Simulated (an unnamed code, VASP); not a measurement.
Co: VASP beside the unnamed code

```
Co
1.0
     3.96441    0.00000    0.00000
    -1.98221    3.43328    0.00000
     0.00000    0.00000    2.44619
Co
3
Direct
  0.00000 0.00000 0.00000
  0.33333 0.66667 0.50000
  0.66667 0.33333 0.50000
```

Alike in both runs: task single point; functional BLYP; k mesh 12 × 12 × 17; occupations fermi-dirac, width 0.05 eV; collinear spin.

|  | VASP | unnamed code |
| --- | --- | --- |
| version | VASP 6.6.1 | unnamed code |
| potentials or method | VASP PAW PBE potentials, release 64 (Co) | plane waves (420 eV) with PAW, scalar-relativistic |
| plane-wave cutoff (eV) | 520 | 420 |
| valence electrons in the cell | 27 | 51 |

```tsv
	VASP	unnamed code	unnamed code less VASP
pressure (GPa)	7.8	8.2	+0.38
traceless stress, the component that is largest in VASP (GPa)	-0.07	-0.11	-0.034
net moment per atom (μB)	1.63	1.64	+0.009
size of the moment on the site where the two differ most (μB)	1.61	1.66	+0.058
```

VASP's potentials were made for PBE, not for BLYP. Site moments also hang on the region over which each program counts them. VASP's potentials hold 27 valence electrons a cell and the unnamed code's 51, so a difference there can come from the potentials and not from the codes.
